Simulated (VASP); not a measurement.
Set up this calculation in VASP 6.6.1, as the native input.

| Item | Value |
| --- | --- |
| Task | single point |
| Functional | PBE |
| Potentials or basis | VASP PAW PBE potentials, release 64 (B, P) |
| Cutoff | 500 eV |
| k mesh | 10 × 10 × 10 |
| Occupations | gaussian, width 0.02 eV |
| Spin | no spin polarisation |
| Dipole correction | no |
| Further INCAR settings | ALGO = Normal; EDIFF = 1e-06; NBANDS = 11 |

The structure of BP lies in POSCAR:

```
BP
1.0
    0.0000000000      2.2740785098      2.2740785098
    2.2740785098      0.0000000000      2.2740785098
    2.2740785098      2.2740785098      0.0000000000
B P
1 1
Direct
    0.0000000000      0.0000000000      0.0000000000
    0.2500000000      0.2500000000      0.2500000000
```

These files were run (other wordings do the same):

INCAR

```
PREC     = Accurate       # precision mode
ENCUT    = 500            # plane-wave cutoff, eV
EDIFF    = 1E-6           # SCF threshold, eV
ISMEAR   = 0              # smearing method
SIGMA    = 0.02           # smearing width, eV
LREAL    = False          # projectors in reciprocal space
LASPH    = True           # aspherical terms in the spheres
NELM     = 120            # most SCF steps
ALGO     = Normal         # electronic algorithm
ISIF     = 2              # what is computed and relaxed
LWAVE    = False          # write WAVECAR
LCHARG   = False          # write CHGCAR
GGA      = PE             # functional
NBANDS   = 11             # bands
GGA_COMPAT= False
```

KPOINTS

```
Automatic mesh
0
Gamma
  10 10 10
```

Potentials or basis: VASP PAW PBE potentials, release 64 (B, P).

Launch:

```bash
$ cat potpaw_PBE.64/B/POTCAR potpaw_PBE.64/P/POTCAR > POTCAR
$ mpirun -np 1 vasp_std > vasp.out
```

It gave:

| Property | Result |
| --- | --- |
| Pressure | -0.2 GPa |
| Band gap on the k mesh | 1.25 eV (least direct gap 3.39 eV) |

It took 5.6 s on 1 thread of Intel Xeon 8481C, on a shared host, peak memory 0.14 GiB.
